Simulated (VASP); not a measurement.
# SnO2 (P2/c) in VASP: single point with PBE+D3(BJ)

Aim: the single point of SnO2 with PBE+D3(BJ).

Program: VASP 6.6.1. These are calculated values, not measurements. Logs are shortened: lines on timing, memory, paths and dates and some standing lists are left out, and cuts for length are marked.

## Step 1: The cell of the first run

It takes space group P2/c (No. 13, monoclinic). The conventional cell has a = 4.681 Å, b = 3.237 Å, c = 5.607 Å, α = 90.00°, β = 113.53°, γ = 90.00°. Sn (site symmetry 2) has 6 O at 2.07 to 2.16 Å within 2.7 Å. Within 2.8 Å of O (site symmetry 1) lie 3 Sn at 2.07 to 2.16 Å and 3 O at 2.66 to 2.79 Å.

## Step 2: Single point, PBE+D3(BJ) (atoms displaced along a vibrational mode)

INCAR reads:

```
SYSTEM = SnO2
PREC = Accurate
ENCUT = 520
EDIFF = 1E-6
ISMEAR = 0
SIGMA = 0.05
LREAL = .False.
LASPH = .True.
NELM = 60
ALGO = Normal
ISIF = 2
LWAVE = .False.
LCHARG = .False.
GGA = PE
IVDW = 12
NBANDS = 35
```

KPOINTS reads:

```
Automatic mesh
0
Gamma
  8 6 6
  0 0 0
```

POSCAR reads:

```
SnO2
1.0
    1.6186264610     -2.8035432689      0.0000000000
    1.6186264610      0.9345144230      4.2918257460
   -4.8558793830     -2.8035432689      0.0000000000
Sn O
2 4
Direct
    0.5336087425      0.5000000000      0.0000000000
   -0.0336087425      0.5000000000      0.5000000000
    0.4840600750      0.7308000579      0.7436000193
    1.0159399250      0.7308000579      0.2436000193
    0.4840600750      0.2691999421      0.2563999807
    1.0159399250      0.2691999421      0.7563999807
```

Potentials or basis: VASP PAW PBE potentials, release 64 (Sn_d, O).

On the command line:

```
> cat potpaw_PBE.64/Sn_d/POTCAR potpaw_PBE.64/O/POTCAR > POTCAR
> mpirun -np 1 vasp_std > vasp.out
```

OUTCAR:

```text
SYSTEM = SnO2
   PREC = Accurate
   ENCUT = 520
   EDIFF = 1E-6
   ISMEAR = 0
   LREAL = .False.
   LASPH = .True.
   NELM = 60
   ISIF = 2
   GGA = PE
   IVDW = 12
 IVDW          = 12

 ion  position               nearest neighbor table
   1  0.534  0.500  0.000-   4 2.07   6 2.07   3 2.12   5 2.12   6 2.16   4 2.16   2 3.13   2 3.13
                             2 3.35   2 3.35
   2  0.966  0.500  0.500-   5 2.07   3 2.07   6 2.12   4 2.12   3 2.16   5 2.16   1 3.13   1 3.13
                             1 3.35   1 3.35
   3  0.484  0.731  0.744-   2 2.07   1 2.12   2 2.16
   4  0.016  0.731  0.244-   1 2.07   2 2.12   1 2.16
   5  0.484  0.269  0.256-   2 2.07   1 2.12   2 2.16
   6  0.016  0.269  0.756-   1 2.07   2 2.12   1 2.16

  LATTYP: Found a simple monoclinic cell.
 ALAT       =     4.6811363002
 B/A-ratio  =     0.6915528014
 C/A-ratio  =     1.1978045881
 COS(beta)  =    -0.3992681960

  Lattice vectors:

 A1 = (   1.6186264610,   0.9345144230,   4.2918257460)
 A2 = (  -1.6186264610,   2.8035432689,   0.0000000000)
 A3 = (  -4.8558793830,  -2.8035432689,   0.0000000000)

Analysis of symmetry for initial positions (statically):
=====================================================================
 Subroutine PRICEL returns:
 Original cell was already a primitive cell.

 Routine SETGRP: Setting up the symmetry group for a
 simple monoclinic supercell.

 Subroutine GETGRP returns: Found  4 space group operations
 (whereof  2 operations were pure point group operations)
 out of a pool of  4 trial point group operations.

The static configuration has the point symmetry C_2 .
 The point group associated with its full space group is C_2h.

Analysis of symmetry for dynamics (positions and initial velocities):
=====================================================================
 Subroutine PRICEL returns:
 Original cell was already a primitive cell.

 Routine SETGRP: Setting up the symmetry group for a
 simple monoclinic supercell.

 Subroutine GETGRP returns: Found  4 space group operations
 (whereof  2 operations were pure point group operations)
 out of a pool of  4 trial point group operations.

The dynamic configuration has the point symmetry C_2 .
 The point group associated with its full space group is C_2h.

 Subroutine INISYM returns: Found  4 space group operations
 (whereof  2 operations are pure point group operations),
 and found     1 'primitive' translations

----------------------------------------------------------------------------------------

                                     Primitive cell

  volume of cell :      77.9033

  direct lattice vectors                    reciprocal lattice vectors
     1.618626461 -2.803543269  0.000000000     0.154451942 -0.267518611  0.000000000
     1.618626461  0.934514423  4.291825746     0.000000000  0.000000000  0.233001072
    -4.855879383 -2.803543269  0.000000000    -0.154451942 -0.089172870  0.077667024

  length of vectors
     3.237252922  4.681136300  5.607086538     0.308903884  0.233001072  0.194523443

  position of ions in fractional coordinates (direct lattice)
     0.533608743  0.500000000  0.000000000
     0.966391257  0.500000000  0.500000000
     0.484060075  0.730800058  0.743600019
     0.015939925  0.730800058  0.243600019
     0.484060075  0.269199942  0.256399981
     0.015939925  0.269199942  0.756399981

  ion indices of the primitive-cell ions
   primitive index   ion index
                 1           1
                 2           2
                 3           3
                 4           4
                 5           5
                 6           6

----------------------------------------------------------------------------------------

 KPOINTS: Automatic mesh

Automatic generation of k-mesh.
 Grid dimensions read from file:
 generate k-points for:    8    6    6

 Generating k-lattice:

  Cartesian coordinates                     Fractional coordinates (reciprocal lattice)
     0.019306493 -0.033439826  0.000000000     0.125000000  0.000000000 -0.000000000
     0.000000000  0.000000000  0.038833512     0.000000000  0.166666667  0.000000000
    -0.025741990 -0.014862145  0.012944504     0.000000000 -0.000000000  0.166666667

  Length of vectors
     0.038612985  0.038833512  0.032420574

  Shift w.r.t. Gamma in fractional coordinates (k-lattice)
     0.000000000  0.000000000  0.000000000

 Subroutine IBZKPT returns following result:
 ===========================================

 Found    100 irreducible k-points:

 Following reciprocal coordinates:
            Coordinates               Weight
  0.000000  0.000000  0.000000      1.000000
  0.125000 -0.000000  0.000000      2.000000
  0.250000 -0.000000  0.000000      2.000000
  0.375000 -0.000000  0.000000      2.000000
  0.500000 -0.000000  0.000000      1.000000
  0.000000  0.166667  0.000000      2.000000
[... 16 lines left out ...]
  0.250000  0.000000  0.166667      4.000000
  0.375000 -0.000000  0.166667      4.000000
 [... further k-points ...]
   k-points           NKPTS =    100   k-points in BZ     NKDIM =    100   number of bands    NBANDS=     35
   number of dos      NEDOS =    301   number of ions     NIONS =      6
   total plane-waves  NPLWV =  36288
   dimension x,y,z NGX =    24 NGY =   36 NGZ =   42
   dimension x,y,z NGXF=    48 NGYF=   72 NGZF=   84
   ions per type =               2   4
   NGX,Y,Z   is equivalent  to a cutoff of  12.32, 12.79, 12.45 a.u.
   NGXF,Y,Z  is equivalent  to a cutoff of  24.65, 25.57, 24.91 a.u.
 SYSTEM =  SnO2
   PREC   = accura    normal or accurate (medium, high low for compatibility)
   ISTART =      0    job   : 0-new  1-cont  2-samecut
   ICHARG =      2    charge: 1-file 2-atom 10-const
   ISPIN  =      1    spin polarized calculation?
   LNONCOLLINEAR =      F non collinear calculations
   LSORBIT =      F    spin-orbit coupling
   LASPH  =      T    aspherical Exc in radial PAW
   ENCUT  =  520.0 eV  38.22 Ry    6.18 a.u.   6.02  8.70 10.43*2*pi/ulx,y,z
   NELM   =     60;   NELMIN=  2; NELMDL= -5     # of ELM steps
   EDIFF  = 0.1E-05   stopping-criterion for ELM
   LREAL  =      F    real-space projection
   EDIFFG = 0.1E-04   stopping-criterion for IOM
   NSW    =      0    number of steps for IOM
   IBRION =     -1    ionic relax: 0-MD 1-quasi-New 2-CG
   NFREE  =      0    steps in history (QN), initial steepest desc. (CG)
   ISIF   =      2    stress and relaxation
   ISYM   =      2    0-nonsym 1-usesym 2-fastsym
   POTIM  = 0.5000    time-step for ionic-motion
   TEBEG  =    0.0;   TEEND  =   0.0 temperature during run
   PSTRESS=    0.0 pullay stress
   NELECT =      52.0000    total number of electrons
   NUPDOWN=      -1.0000    fix difference up-down
   EMIN   =  10.00;   EMAX   =-10.00  energy-range for DOS
   EFERMI =   0.00;   METHOD = LEGACY
   ISMEAR =     0;   SIGMA  =   0.05  broadening in eV -4-tet -1-fermi 0-gaus
   EFERMI_NEDOS =   21; number of points for ismear=-14 and -15
   IALGO  =     38    algorithm
   IMIX   =      4    mixing-type and parameters
     AMIX     =   0.40;   BMIX     =  1.00
     AMIX_MAG =   1.60;   BMIX_MAG =  1.00
  volume/ion in A,a.u.               =      12.98        87.62
  Fermi-wavevector in a.u.,A,eV,Ry     =   1.430729  2.703685 27.850916  2.046985
  Thomas-Fermi vector in A             =   2.550542
   LORBIT       =      0    0 simple, 1 ext, 2 COOP (PROOUT), +10 PAW based schemes
   GGA     = PE    functional components
   LHFCALC =     F    Hartree Fock is set to
   AEXX    =    0.0000 exact exchange contribution
   IVDW    =    12    specifies the selected vdW correction
   LEPSILON=     F    determine dielectric tensor
   LRPA    =     F    only Hartree local field effects (RPA)
 non-spin polarized calculation
 Gauss-broadening in eV      SIGMA  =   0.05
  energy-cutoff  :      520.00
  volume of cell :       77.90
 maximum number of plane-waves:      2118
   NGX = 13   NGY = 17   NGZ = 21

 number of electron      51.9999992 magnetization

 Free energy of the ion-electron system (eV)
  ---------------------------------------------------
  ext. energy  EPLUGINS =         0.00000000
  ---------------------------------------------------
  free energy    TOTEN  =       -36.18681944 eV

  energy without entropy =      -36.18681944  energy(sigma->0) =      -36.18681944

 E-fermi :   5.1127     XC(G=0): -10.7326

 val. band max:        4.9041226822   @ k =   0.0000   0.0000   0.0000
 cond. band min:       6.3851801957   @ k =   0.0000   0.0000   0.0000
 fundamental gap:      1.4810575135
 Fermi energy:         5.1127073308

 k-point     1 :       0.0000    0.0000    0.0000
  band No.  band energies     occupation
      1     -15.9414      2.00000
      2     -15.3988      2.00000
      3     -15.1633      2.00000
      4     -15.1609      2.00000
      5     -15.1170      2.00000
      6     -15.0793      2.00000
[... 27 lines left out ...]
     34      16.2890      0.00000
     35      17.4322      0.00000

 k-point     2 :       0.1250   -0.0000    0.0000
  band No.  band energies     occupation
      1     -15.8807      2.00000
      2     -15.3539      2.00000
      3     -15.2564      2.00000
      4     -15.1941      2.00000
      5     -15.1368      2.00000
      6     -15.0947      2.00000
[... 27 lines left out ...]
     34      16.0162      0.00000
     35      16.6534      0.00000

 k-point     3 :       0.2500   -0.0000    0.0000
  band No.  band energies     occupation
      1     -15.7229      2.00000
      2     -15.4774      2.00000
      3     -15.4466      2.00000
      4     -15.2831      2.00000
      5     -15.0728      2.00000
      6     -15.0344      2.00000
[... 27 lines left out ...]
     34      16.2941      0.00000
     35      16.5163      0.00000

 k-point     4 :       0.3750   -0.0000    0.0000
  band No.  band energies     occupation
      1     -15.6852      2.00000
      2     -15.6483      2.00000
      3     -15.5320      2.00000
      4     -15.2667      2.00000
      5     -15.0498      2.00000
      6     -15.0414      2.00000
[... 27 lines left out ...]
     34      16.8340      0.00000
     35      16.9865      0.00000

 k-point     5 :       0.5000   -0.0000    0.0000
  band No.  band energies     occupation
      1     -15.7654      2.00000
      2     -15.7228      2.00000
      3     -15.4119      2.00000
      4     -15.3042      2.00000
      5     -15.0454      2.00000
      6     -15.0431      2.00000
[... 638 lines left out ...]
 k-point    22 :       0.1250   -0.0000    0.1667
  band No.  band energies     occupation
      1     -15.8452      2.00000
      2     -15.3615      2.00000
      3     -15.2789      2.00000
      4     -15.2070      2.00000
      5     -15.1189      2.00000
      6     -15.0865      2.00000
[... 27 lines left out ...]
     34      16.3476      0.00000
     35      16.8100      0.00000

 k-point    23 :       0.2500    0.0000    0.1667
  band No.  band energies     occupation
      1     -15.7342      2.00000
      2     -15.5563      2.00000
      3     -15.4054      2.00000
      4     -15.2093      2.00000
      5     -15.0805      2.00000
      6     -15.0369      2.00000
[... 27 lines left out ...]
     34      16.5525      0.00000
     35      16.6867      0.00000

 k-point    24 :       0.3750   -0.0000    0.1667
  band No.  band energies     occupation
      1     -15.7686      2.00000
      2     -15.7446      2.00000
      3     -15.3961      2.00000
      4     -15.1876      2.00000
      5     -15.0728      2.00000
      6     -15.0513      2.00000
[... 27 lines left out ...]
     34      16.9592      0.00000
     35      17.1874      0.00000

 [... further k-points ...]

------------------------ aborting loop because EDIFF is reached ----------------------------------------

 Edisp (eV)   -1.20634

 E8    (eV) :    -0.4797

  FORCE on cell =-STRESS in cart. coord.  units (eV):
  Direction    XX          YY          ZZ          XY          YZ          ZX
  --------------------------------------------------------------------------------------
  -------------------------------------------------------------------------------------
  Total       0.69100     0.54212     0.31749     0.12893    -0.13724    -0.23771
  in kB      14.21130    11.14945     6.52966     2.65164    -2.82254    -4.88877
  external pressure =       10.63 kB  Pullay stress =        0.00 kB

 VOLUME and BASIS-vectors are now :
 -----------------------------------------------------------------------------
  energy-cutoff  :      520.00
  volume of cell :       77.90
      direct lattice vectors                 reciprocal lattice vectors
     1.618626461 -2.803543269  0.000000000     0.154451942 -0.267518611  0.000000000
     1.618626461  0.934514423  4.291825746     0.000000000  0.000000000  0.233001072
    -4.855879383 -2.803543269  0.000000000    -0.154451942 -0.089172870  0.077667024

 POSITION                                       TOTAL-FORCE (eV/Angst)
 -----------------------------------------------------------------------------------
      1.67303     -1.02874      2.14591        -0.630122      1.091403      0.000000
     -0.05440     -3.64383      2.14591         0.630122     -1.091403      0.000000
     -1.64443     -2.75885      3.13647        -0.031707     -0.088511      0.098628
      0.02580     -0.04469      3.13647        -0.092506      0.016796      0.098628
     -0.02580     -1.82434      1.15536         0.092506     -0.016796     -0.098628
     -3.21145     -1.91372      1.15536         0.031707      0.088511     -0.098628
 -----------------------------------------------------------------------------------
    total drift:                                0.000000      0.000000     -0.000000

  FREE ENERGIE OF THE ION-ELECTRON SYSTEM (eV)
  ---------------------------------------------------
  free  energy   TOTEN  =       -37.3931587016 eV

  energy  without entropy=      -37.3931587016  energy(sigma->0) =      -37.39315870
```

Wall time 6.6 min (1 thread of Intel Xeon 8259CL, shared host); peak memory 0.34 GiB.

What came out:

```yaml
Free_energy: -37.3932 eV
Pressure: 1.1 GPa
Largest_force: 1.260 eV/Å
Band_gap_on_the_k_mesh: 1.48 eV
Dispersion_energy_per_atom: -0.201 eV
```

Forces on the atoms (eV/Å):
```
Sn  -0.630  1.091  0.000
Sn   0.630 -1.091  0.000
O   -0.032 -0.089  0.099
O   -0.093  0.017  0.099
O    0.093 -0.017 -0.099
O    0.032  0.089 -0.099
```

Caveat: the cell differs from its parent crystal (atoms displaced along a vibrational mode); spin-orbit coupling is left out, which moves the levels of the heavy elements; forces of over 1 eV/Å act on the atoms, so gaps and moduli don't describe the material at rest.
